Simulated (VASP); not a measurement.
The system is SnO2.

```
Sn O
1.0
     0.00000    0.00000   -3.23799
     4.82770    4.82770    0.00000
     4.82770   -4.82770    0.00000
Sn O
4 8
Direct
  0.01706 0.99618 0.02564
  0.98294 0.50382 0.47436
  0.49575 0.49491 0.99180
  0.50425 0.00509 0.50820
  0.03227 0.31176 0.96685
  0.96773 0.80145 0.53315
  0.50346 0.50848 0.71215
  0.49654 0.99152 0.17464
  0.99445 0.70699 0.98660
  0.00555 0.17980 0.51340
  0.51382 0.45816 0.31191
  0.48618 0.04184 0.80130
```

| Item | Value |
| --- | --- |
| Program | VASP 6.6.1 |
| Task | relaxation of the atoms |
| Functional | PBE |
| Potentials or basis | VASP PAW PBE potentials, release 64 (Sn_d, O) |
| Cutoff | 520 eV |
| k mesh | 8 × 4 × 4 |
| Occupations | gaussian, width 0.05 eV |
| Spin | no spin polarisation |

At the start: pressure 7.3 GPa; volume 12.58 Å³/atom.

Task: How do energy, volume and symmetry change on relaxing?

Result: Over 29 steps the energy falls by 250.8 meV/atom at a fixed cell; space group P1 (No. 1, to 0.1 Å) before, P4_2/mnm (No. 136, to 0.1 Å).

The path:
```csv
step,energy change (eV),largest force (eV/Å),pressure (GPa)
1,0.0000,6.9040,7.30
2,-1.7534,4.5179,2.79
3,-2.5049,1.2491,0.75
4,-2.7367,0.7545,0.63
5,-2.7518,0.7608,0.79
6,-2.8694,0.5415,0.71
7,-2.9129,0.8103,0.81
8,-2.9710,0.4899,0.59
9,-2.9715,0.4127,0.60
10,-2.9956,0.2101,0.49
11,-2.9962,0.2128,0.48
12,-3.0024,0.1006,0.55
13,-3.0024,0.0975,0.55
14,-3.0048,0.0636,0.58
15,-3.0057,0.1039,0.62
16,-3.0073,0.0710,0.60
17,-3.0085,0.0607,0.58
18,-3.0085,0.0685,0.58
19,-3.0090,0.0416,0.56
20,-3.0090,0.0418,0.56
21,-3.0092,0.0324,0.56
22,-3.0095,0.0366,0.56
23,-3.0097,0.0201,0.57
24,-3.0098,0.0133,0.57
25,-3.0097,0.0442,0.58
26,-3.0098,0.0202,0.57
27,-3.0098,0.0133,0.57
28,-3.0099,0.0124,0.57
29,-3.0099,0.0039,0.57
```

Final structure:
```cif
data_structure
_symmetry_space_group_name_H-M 'P 1'
_symmetry_Int_Tables_number 1
_cell_length_a 3.2380
_cell_length_b 6.8274
_cell_length_c 6.8274
_cell_angle_alpha 90.000
_cell_angle_beta 90.000
_cell_angle_gamma 90.000
_cell_volume 150.93
loop_
_atom_site_label
_atom_site_type_symbol
_atom_site_fract_x
_atom_site_fract_y
_atom_site_fract_z
_atom_site_occupancy
Sn1 Sn 0.00000 0.00002 0.99998 1
Sn2 Sn 0.00000 0.50000 0.49998 1
Sn3 Sn 0.49996 0.50004 0.99996 1
Sn4 Sn 0.50001 0.00000 0.49999 1
O1 O 0.00001 0.30647 0.00001 1
O2 O 0.99999 0.80647 0.50004 1
O3 O 0.50003 0.49991 0.69351 1
O4 O 0.50000 0.99996 0.19354 1
O5 O 0.99998 0.69357 0.00001 1
O6 O 0.00003 0.19355 0.50009 1
O7 O 0.50002 0.50000 0.30643 1
O8 O 0.49996 0.00000 0.80646 1
```

Cost: the PBE relaxation behind this (12 atoms in its input) took 31 min of wall time on 4 MPI ranks of Intel Xeon 6975P-C (Granite Rapids). Command: `mpirun -np 4 vasp_std > vasp.out`. The host was shared with other jobs, which can slow a run.
